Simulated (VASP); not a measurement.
# AlAs in VASP: a series of runs

AlAs is run at these levels: PBE+D3(BJ); tasks: single point.

Everything below comes from runs of VASP 6.6.1. Logs are shortened: lines on timing, memory, paths and dates and some standing lists are left out, and cuts for length are marked.

### 1 The cell of the first run

The cell holds a slab with vacuum, 4 atoms: a = 4.038 Å, b = 4.038 Å, c = 18.417 Å, α = 90.00°, β = 90.00°, γ = 120.00°.

### 2 Single point, PBE+D3(BJ) (layers slid over each other)

File INCAR:

```
SYSTEM = AlAs
PREC = Accurate
ENCUT = 400
EDIFF = 1E-6
ISMEAR = 0
SIGMA = 0.05
LREAL = .False.
LASPH = .True.
NELM = 120
ALGO = Normal
ISIF = 2
LWAVE = .False.
LCHARG = .False.
LDIPOL = .True.
IDIPOL = 3
DIPOL = 0.5 0.5 0.368
GGA = PE
IVDW = 12
NBANDS = 16
GGA_COMPAT = .False.
NELMDL = -8
```

File KPOINTS:

```
regular mesh
0
Gamma
  9 9 1
  0 0 0
```

File POSCAR:

```
AlAs
1.0
    4.0381638309      0.0000000000      0.0000000000
   -2.0190819154      3.4971524622      0.0000000000
    0.0000000000      0.0000000000     18.4172773539
Al As
2 2
Direct
    0.3333333333      0.6666666667      0.2692384212
    0.4444444444      1.2222222222      0.4906956213
    0.6666666667      0.3333333333      0.2443357894
    0.7777777778      0.8888888889      0.4657929895
```

Potentials or basis: VASP PAW PBE potentials, release 64 (Al, As).

Launch:

```
cat potpaw_PBE.64/Al/POTCAR potpaw_PBE.64/As/POTCAR > POTCAR
mpirun -np 1 vasp_std > vasp.out
```

OUTCAR:

```text
SYSTEM = AlAs
   PREC = Accurate
   ENCUT = 400
   EDIFF = 1E-6
   ISMEAR = 0
   LREAL = .False.
   LASPH = .True.
   NELM = 120
   ISIF = 2
   GGA = PE
   IVDW = 12
   NELMDL = -8
 IVDW          = 12

 ion  position               nearest neighbor table
   1  0.333  0.667  0.269-   3 2.38   3 2.38   3 2.38
   2  0.444  0.222  0.491-   4 2.38   4 2.38   4 2.38
   3  0.667  0.333  0.244-   1 2.38   1 2.38   1 2.38
   4  0.778  0.889  0.466-   2 2.38   2 2.38   2 2.38

  LATTYP: Found a hexagonal cell.
 ALAT       =     4.0381638309
 C/A-ratio  =     4.5608048918

  Lattice vectors:

 A1 = (   4.0381638309,   0.0000000000,   0.0000000000)
 A2 = (  -2.0190819154,   3.4971524622,   0.0000000000)
 A3 = (   0.0000000000,   0.0000000000,  18.4172773539)

Analysis of symmetry for initial positions (statically):
=====================================================================
 Subroutine PRICEL returns:
 Original cell was already a primitive cell.

 Routine SETGRP: Setting up the symmetry group for a
 hexagonal supercell.

 Subroutine GETGRP returns: Found  2 space group operations
 (whereof  2 operations were pure point group operations)
 out of a pool of 24 trial point group operations.

The static configuration has the point symmetry C_1h.

Analysis of symmetry for dynamics (positions and initial velocities):
=====================================================================
 Subroutine PRICEL returns:
 Original cell was already a primitive cell.

 Routine SETGRP: Setting up the symmetry group for a
 hexagonal supercell.

 Subroutine GETGRP returns: Found  2 space group operations
 (whereof  2 operations were pure point group operations)
 out of a pool of 24 trial point group operations.

The dynamic configuration has the point symmetry C_1h.

 Subroutine INISYM returns: Found  2 space group operations
 (whereof  2 operations are pure point group operations),
 and found     1 'primitive' translations

----------------------------------------------------------------------------------------

                                     Primitive cell

  volume of cell :     260.0902

  direct lattice vectors                    reciprocal lattice vectors
     4.038163831  0.000000000  0.000000000     0.247637303  0.142973464  0.000000000
    -2.019081915  3.497152462  0.000000000     0.000000000  0.285946927  0.000000000
[... 94 lines left out ...]
   ISIF   =      2    stress and relaxation
   ISYM   =      2    0-nonsym 1-usesym 2-fastsym
   POTIM  = 0.5000    time-step for ionic-motion
   TEBEG  =    0.0;   TEEND  =   0.0 temperature during run
   PSTRESS=    0.0 pullay stress
   NELECT =      16.0000    total number of electrons
   NUPDOWN=      -1.0000    fix difference up-down
   EMIN   =  10.00;   EMAX   =-10.00  energy-range for DOS
   EFERMI =   0.00;   METHOD = LEGACY
   ISMEAR =     0;   SIGMA  =   0.05  broadening in eV -4-tet -1-fermi 0-gaus
   EFERMI_NEDOS =   21; number of points for ismear=-14 and -15
   IALGO  =     38    algorithm
   IMIX   =      4    mixing-type and parameters
     AMIX     =   0.40;   BMIX     =  1.00
     AMIX_MAG =   1.60;   BMIX_MAG =  1.00
  volume/ion in A,a.u.               =      65.02       438.79
  Fermi-wavevector in a.u.,A,eV,Ry     =   0.646259  1.221253  5.682489  0.417651
  Thomas-Fermi vector in A             =   1.714184
   LORBIT       =      0    0 simple, 1 ext, 2 COOP (PROOUT), +10 PAW based schemes
   GGA     = PE    functional components
   LHFCALC =     F    Hartree Fock is set to
   AEXX    =    0.0000 exact exchange contribution
   IVDW    =    12    specifies the selected vdW correction
   LEPSILON=     F    determine dielectric tensor
   LRPA    =     F    only Hartree local field effects (RPA)
 non-spin polarized calculation
 Gauss-broadening in eV      SIGMA  =   0.05
  energy-cutoff  :      400.00
  volume of cell :      260.09
 maximum number of plane-waves:      4789
   NGX = 13   NGY = 13   NGZ = 61

 number of electron      15.9999999 magnetization

 dipolmoment           0.000000      0.000000     -0.121688 electrons x Angstroem

 Free energy of the ion-electron system (eV)
  ---------------------------------------------------
  ext. energy  EPLUGINS =         0.00000000
  ---------------------------------------------------
  free energy    TOTEN  =       -16.80239802 eV

  energy without entropy =      -16.80239802  energy(sigma->0) =      -16.80239802

 E-fermi :  -1.5349     XC(G=0):  -4.0672

 val. band max:       -1.7542293723   @ k =   0.3333   0.3333   0.0000
 cond. band min:      -0.6288074442   @ k =   0.0000   0.0000   0.0000
 fundamental gap:      1.1254219281
 Fermi energy:        -1.5348726992

 k-point     1 :       0.0000    0.0000    0.0000
  band No.  band energies     occupation
      1     -13.3626      2.00000
      2     -12.5743      2.00000
      3      -4.8672      2.00000
      4      -3.4628      2.00000
      5      -3.0099      2.00000
      6      -3.0007      2.00000
[... 433 lines left out ...]
      3      -7.3715      2.00000
      4      -6.6113      2.00000
      5      -5.3132      2.00000
      6      -4.5437      2.00000
[... 8 lines left out ...]
     15       4.2622      0.00000
     16       4.8199      0.00000

 [... further k-points ...]

------------------------ aborting loop because EDIFF is reached ----------------------------------------

 vacuum level on the upper side and lower side of the slab       (xc-potential included)        -0.768         0.737

 Edisp (eV)   -0.73097

 E8    (eV) :    -0.3293

  FORCE on cell =-STRESS in cart. coord.  units (eV):
  Direction    XX          YY          ZZ          XY          YZ          ZX
  --------------------------------------------------------------------------------------
  -------------------------------------------------------------------------------------
  Total      -0.02744     0.13530    -0.63536    -0.14093    -0.02861    -0.04956
  in kB      -0.16900     0.83343    -3.91388    -0.86813    -0.17626    -0.30529
  external pressure =       -1.08 kB  Pullay stress =        0.00 kB

 VOLUME and BASIS-vectors are now :
 -----------------------------------------------------------------------------
  energy-cutoff  :      400.00
  volume of cell :      260.09
      direct lattice vectors                 reciprocal lattice vectors
     4.038163831  0.000000000  0.000000000     0.247637303  0.142973464  0.000000000
    -2.019081915  3.497152462  0.000000000     0.000000000  0.285946927  0.000000000
     0.000000000  0.000000000 18.417277354     0.000000000  0.000000000  0.054296842

 POSITION                                       TOTAL-FORCE (eV/Angst)
 -----------------------------------------------------------------------------------
     -0.00000      2.33143      4.95864         0.042422      0.024492      0.157152
      1.34605      0.77714      9.03728         0.022602      0.013049     -0.064483
      2.01908      1.16572      4.50000        -0.022910     -0.013227      0.004610
      1.34605      3.10858      8.57864        -0.042114     -0.024315     -0.097278
 -----------------------------------------------------------------------------------
    total drift:                                0.000133      0.000076      0.000149

  FREE ENERGIE OF THE ION-ELECTRON SYSTEM (eV)
  ---------------------------------------------------
  free  energy   TOTEN  =       -17.5333670860 eV

  energy  without entropy=      -17.5333670860  energy(sigma->0) =      -17.53336709

 vacuum level on the upper side and lower side of the slab         2.335         3.895
```

OSZICAR:

```text
N       E                     dE             d eps       ncg     rms          rms(c)
DAV:   1     0.621741335910E+02    0.62174E+02   -0.41123E+03   800   0.565E+02
DAV:   2    -0.102844794037E+02   -0.72459E+02   -0.65634E+02  1144   0.111E+02
DAV:   3    -0.174694915602E+02   -0.71850E+01   -0.70992E+01  1136   0.373E+01
[... 17 lines left out ...]
DAV:  21    -0.168023784236E+02   -0.21927E-04   -0.12829E-06   928   0.351E-03    0.113E-03
DAV:  22    -0.168023938903E+02   -0.15467E-04   -0.64219E-07   928   0.243E-03    0.487E-04
DAV:  23    -0.168023961990E+02   -0.23087E-05   -0.10147E-07   752   0.955E-04    0.246E-04
DAV:  24    -0.168023978359E+02   -0.16369E-05   -0.12189E-07   768   0.876E-04    0.150E-04
DAV:  25    -0.168023980195E+02   -0.18363E-06   -0.25521E-08   904   0.418E-04
   1 F= -.17533367E+02 E0= -.17533367E+02  d E =-.323770E-11
```

stdout:

```text
POSCAR found type information on POSCAR AlAs
 POSCAR found :  2 types and       4 ions
 scaLAPACK will be used
 LDA part: xc-table for (Slater+PW92), standard interpolation
 POSCAR, INCAR and KPOINTS ok, starting setup
 FFT: planning ... GRIDC
 FFT: planning ... GRID_SOFT
 FFT: planning ... GRID
 WAVECAR not read
 entering main loop
```

Run time: 2.7 min. Hardware: 1 thread of Intel Xeon 8481C, shared host; peak memory 0.32 GiB.

Results:

```yaml
Free_energy: -17.5334 eV
Largest_force: 0.165 eV/Å
Band_gap_on_the_k_mesh: 1.13 eV (least direct gap 1.25 eV)
Dispersion_energy_per_atom: -0.183 eV
```

Forces on the atoms (eV/Å):
```
Al   0.042  0.024  0.157
Al   0.023  0.013 -0.064
As  -0.023 -0.013  0.005
As  -0.042 -0.024 -0.097
```

Levels at points of the mesh, in eV from the valence-band top:
```
           k point  band 5  band 6  band 7  band 8  band 9  band 10  band 11  band 12
(0.00, 0.00, 0.00)   -1.26   -1.25   -0.48   -0.47    1.13     1.97     3.08     4.03
```

Caveat: the cell differs from its parent crystal (layers slid over each other).

[end of part 1 of 2]
